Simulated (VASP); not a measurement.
Input of a VASP 6.6.1 run:

Contents of INCAR:

```
PREC = Accurate ; ENCUT = 600
EDIFF = 1E-7 ; ISMEAR = 0
SIGMA = 0.2 ; LREAL = False
LASPH = True ; NELM = 120
ALGO = Normal ; ISIF = 3
LWAVE = False ; LCHARG = False
GGA = PE ; IBRION = 2
NSW = 36 ; EDIFFG = -0.08
GGA_COMPAT = False ; NELMIN = 4
```

The input KPOINTS:

```
Automatic mesh
0
Gamma
  3 3 3
```

Contents of POSCAR:

```
Mg3O2
1.0
    5.0903643200      0.0000000000      0.0000000000
    0.0000000000      5.0903643200      0.0000000000
    0.0000000000      0.0000000000      5.0903643200
Mg O
6 4
Direct
    0.0000000000      0.5000000000      0.5000000000
    0.5000000000      0.0000000000      0.5000000000
    0.5000000000      0.5000000000      0.0000000000
    0.0000000000      0.5000000000      0.0000000000
    0.5000000000      0.0000000000      0.0000000000
    0.0000000000      0.0000000000      0.5000000000
    0.2500000000      0.2500000000      0.2500000000
    0.7500000000      0.7500000000      0.2500000000
    0.7500000000      0.2500000000      0.7500000000
    0.2500000000      0.7500000000      0.7500000000
```

Potentials or basis: VASP PAW PBE potentials, release 64 (Mg, O).

The run is started by

```console
$ cat potpaw_PBE.64/Mg/POTCAR potpaw_PBE.64/O/POTCAR > POTCAR
$ mpirun -np 1 vasp_std > vasp.out
```

**Question.** Estimate the relaxed volume.

**Answer.** 14.40 Å³/atom.

**Question.** What does it give for the band gap on the k mesh?

**Answer.** Zero (bands 18 and 19 overlap by 1.01 eV).

**Question.** Estimate the space group after relaxing (to 0.1 Å).

**Answer.** Pn-3m (No. 224).

**Question.** Estimate the relaxed cell.

**Answer.** a = 5.241 Å, b = 5.241 Å, c = 5.241 Å, α = 90.00°, β = 90.00°, γ = 90.00°.

Final structure:
```
Mg O
1.0
     5.24118    0.00000    0.00000
     0.00000    5.24118    0.00000
     0.00000    0.00000    5.24118
Mg O
6 4
Direct
  0.00000 0.50000 0.50000
  0.50000 0.00000 0.50000
  0.50000 0.50000 0.00000
  0.00000 0.50000 0.00000
  0.50000 0.00000 0.00000
  0.00000 0.00000 0.50000
  0.25000 0.25000 0.25000
  0.75000 0.75000 0.25000
  0.75000 0.25000 0.75000
  0.25000 0.75000 0.75000
```

Caveat: the k points lie up to 0.40 Å⁻¹ apart in the final cell, too coarse for converged energies and pressures of a metal.

The PBE cell relaxation behind this (10 atoms in its input) took 48 s (wall time) on one MPI rank of Intel Xeon 8481C. The host was shared, so the time is rough.
